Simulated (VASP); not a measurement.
# GaSb in VASP: notebook, part 2 of 2

VASP 6.6.1.

**3. Single point, PBE+D3(BJ) (layers slid over each other)**

File INCAR:

```
ALGO = Normal
DIPOL = 0.5 0.5 0.382
EDIFF = 1E-6
ENCUT = 400
GGA = PE
GGA_COMPAT = False
IDIPOL = 3
ISIF = 2
ISMEAR = 0
IVDW = 12
LASPH = True
LCHARG = False
LDIPOL = True
LREAL = False
LWAVE = False
NBANDS = 26
NELM = 120
NELMDL = -8
PREC = Accurate
SIGMA = 0.05
```

File KPOINTS:

```
k-points
0
Gamma
  6 6 1
```

File POSCAR:

```
GaSb
1.0
    4.3491655207      0.0000000000      0.0000000000
   -2.1745827604      3.7664878262      0.0000000000
    0.0000000000      0.0000000000     18.9102906451
Ga Sb
2 2
Direct
    0.3333333333      0.6666666667      0.2752546442
    1.5555555556     -0.5555555556      0.5251262834
    0.6666666667      0.3333333333      0.2379656709
    1.2222222222     -0.2222222222      0.4878373102
```

Potentials or basis: VASP PAW PBE potentials, release 64 (Ga_d, Sb).

Run with:

```sh
$ cat potpaw_PBE.64/Ga_d/POTCAR potpaw_PBE.64/Sb/POTCAR > POTCAR
$ mpirun -np 1 vasp_std > vasp.out
```

OUTCAR:

```text
EDIFF = 1E-6
   ENCUT = 400
   GGA = PE
   ISIF = 2
   ISMEAR = 0
   IVDW = 12
   LASPH = True
   LREAL = False
   NELM = 120
   NELMDL = -8
   PREC = Accurate
 IVDW          = 12

 ion  position               nearest neighbor table
   1  0.333  0.667  0.275-   3 2.61   3 2.61   3 2.61
   2  0.556  0.444  0.525-   4 2.61   4 2.61   4 2.61
   3  0.667  0.333  0.238-   1 2.61   1 2.61   1 2.61
   4  0.222  0.778  0.488-   2 2.61   2 2.61   2 2.61

  LATTYP: Found a hexagonal cell.
 ALAT       =     4.3491655207
 C/A-ratio  =     4.3480273526

  Lattice vectors:

 A1 = (   4.3491655207,   0.0000000000,   0.0000000000)
 A2 = (  -2.1745827604,   3.7664878262,   0.0000000000)
 A3 = (   0.0000000000,   0.0000000000,  18.9102906451)

Analysis of symmetry for initial positions (statically):
=====================================================================
 Subroutine PRICEL returns:
 Original cell was already a primitive cell.

 Routine SETGRP: Setting up the symmetry group for a
 hexagonal supercell.

 Subroutine GETGRP returns: Found  2 space group operations
[... 163 lines left out ...]
 fundamental gap:      0.2631884807
 Fermi energy:        -1.0448752091

 k-point     1 :       0.0000    0.0000    0.0000
  band No.  band energies     occupation
      1     -16.4357      2.00000
      2     -16.3810      2.00000
      3     -16.3807      2.00000
      4     -16.3169      2.00000
      5     -16.3166      2.00000
      6     -15.7605      2.00000
[... 366 lines left out ...]
     25       4.7168      0.00000
     26       4.8645      0.00000

------------------------ aborting loop because EDIFF is reached ----------------------------------------

 vacuum level on the upper side and lower side of the slab       (xc-potential included)        -0.580         0.564

 Edisp (eV)   -0.73840

 E8    (eV) :    -0.3541

  FORCE on cell =-STRESS in cart. coord.  units (eV):
  Direction    XX          YY          ZZ          XY          YZ          ZX
  --------------------------------------------------------------------------------------
  -------------------------------------------------------------------------------------
  Total      -0.16414    -0.09750    -0.83003     0.05771    -0.01586     0.02746
  in kB      -0.84893    -0.50429    -4.29302     0.29847    -0.08201     0.14204
  external pressure =       -1.88 kB  Pullay stress =        0.00 kB

 VOLUME and BASIS-vectors are now :
 -----------------------------------------------------------------------------
  energy-cutoff  :      400.00
  volume of cell :      309.77
      direct lattice vectors                 reciprocal lattice vectors
     4.349165521  0.000000000  0.000000000     0.229929166  0.132749666  0.000000000
    -2.174582760  3.766487826  0.000000000     0.000000000  0.265499332  0.000000000
     0.000000000  0.000000000 18.910290645     0.000000000  0.000000000  0.052881260

 POSITION                                       TOTAL-FORCE (eV/Angst)
 -----------------------------------------------------------------------------------
     -0.00000      2.51099      5.20515        -0.015049      0.008689      0.171298
      1.44972      1.67399      9.93029         0.001457     -0.000841     -0.003783
      2.17458      1.25550      4.50000         0.008172     -0.004718      0.001328
     -0.72486      2.92949      9.22515         0.005420     -0.003129     -0.168843
 -----------------------------------------------------------------------------------
    total drift:                               -0.001564      0.000901      0.001064

  FREE ENERGIE OF THE ION-ELECTRON SYSTEM (eV)
  ---------------------------------------------------
  free  energy   TOTEN  =       -13.9459880237 eV

  energy  without entropy=      -13.9459860314  energy(sigma->0) =      -13.94598703

 vacuum level on the upper side and lower side of the slab         2.772         3.939
```

Wall time 2.7 min (1 thread of Intel Xeon 8481C, shared host); peak memory 0.32 GiB.

What came out:

```yaml
Free_energy: -13.9460 eV
Largest_force: 0.172 eV/Å
Band_gap_on_the_k_mesh: 0.26 eV
Dispersion_energy_per_atom: -0.185 eV
```

Forces on the atoms (eV/Å):
```
Ga  -0.015  0.009  0.171
Ga   0.001 -0.001 -0.004
Sb   0.008 -0.005  0.001
Sb   0.005 -0.003 -0.169
```

Caveat: the cell differs from its parent crystal (layers slid over each other); semilocal functionals underestimate gaps, and a narrow one can read as zero; spin-orbit coupling is left out, which moves the levels of the heavy elements.

**4. Single point, PBE+D3(BJ) (layers slid over each other)**

File INCAR:

```
SYSTEM = GaSb
PREC = Accurate
ENCUT = 400
EDIFF = 1E-6
ISMEAR = 0
SIGMA = 0.05
LREAL = .False.
LASPH = .True.
NELM = 120
ALGO = Normal
ISIF = 2
LWAVE = .False.
LCHARG = .False.
LDIPOL = .True.
IDIPOL = 3
DIPOL = 0.5 0.5 0.375
GGA = PE
IVDW = 12
NBANDS = 26
GGA_COMPAT = .False.
NELMDL = -8
```

File KPOINTS:

```
Automatic mesh
0
Gamma
  6 6 1
  0 0 0
```

File POSCAR:

```
GaSb
1.0
    4.3491655207      0.0000000000      0.0000000000
   -2.1745827604      3.7664878262      0.0000000000
    0.0000000000      0.0000000000     18.9102906451
Ga Sb
2 2
Direct
    0.3333333333      0.6666666667      0.2752546442
    0.7777777778      0.2222222222      0.5119059684
    0.6666666667      0.3333333333      0.2379656709
    0.4444444444      0.5555555556      0.4746169951
```

Run with:

```sh
$ cat potpaw_PBE.64/Ga_d/POTCAR potpaw_PBE.64/Sb/POTCAR > POTCAR
$ mpirun -np 1 vasp_std > vasp.out
```

Run time: 85 s. Hardware: 1 thread of Intel Xeon 8481C, shared host; peak memory 0.32 GiB.

The run converged. Its results:

```yaml
Free_energy: -13.9854 eV
Largest_force: 0.214 eV/Å
Band_gap_on_the_k_mesh: 0.25 eV
Dispersion_energy_per_atom: -0.192 eV
```

Forces on the atoms (eV/Å):
```
Ga   0.012 -0.007  0.213
Ga   0.011 -0.007  0.013
Sb   0.016 -0.009 -0.030
Sb  -0.040  0.023 -0.195
```

Levels at points of the mesh, in eV from the valence-band top:
```csv
k point,band 16,band 17,band 18,band 19,band 20,band 21
"(0.00, 0.00, 0.00)",-0.71,0.00,0.00,0.25,0.93,2.17
"(0.50, 0.00, 0.00)",-1.56,-1.33,-0.39,0.36,1.46,1.63
"(0.50, 0.50, 0.00)",-1.46,-1.34,-0.61,0.57,1.43,1.59
```

Caveat: the cell differs from its parent crystal (layers slid over each other); semilocal functionals underestimate gaps, and a narrow one can read as zero; spin-orbit coupling is left out, which moves the levels of the heavy elements.

**5. The runs side by side**

```csv
cell,gap on the mesh (eV),largest force (eV/Å)
"as given, atomic positions A",0.25,0.30
"as given, atomic positions B",0.26,0.17
"as given, atomic positions C",0.25,0.21
```

Alike in all rows: task single point; level PBE+D3(BJ); potentials or basis VASP PAW PBE potentials, release 64 (Ga_d, Sb); no spin polarisation; k mesh 6 × 6 × 1; cutoff (eV) 400; smearing gaussian 0.05 eV.

Caveats: semilocal functionals underestimate gaps, and a narrow one can read as zero; spin-orbit coupling is left out, which moves the levels of the heavy elements.

Absolute energies hang on the potentials; compare differences alone.
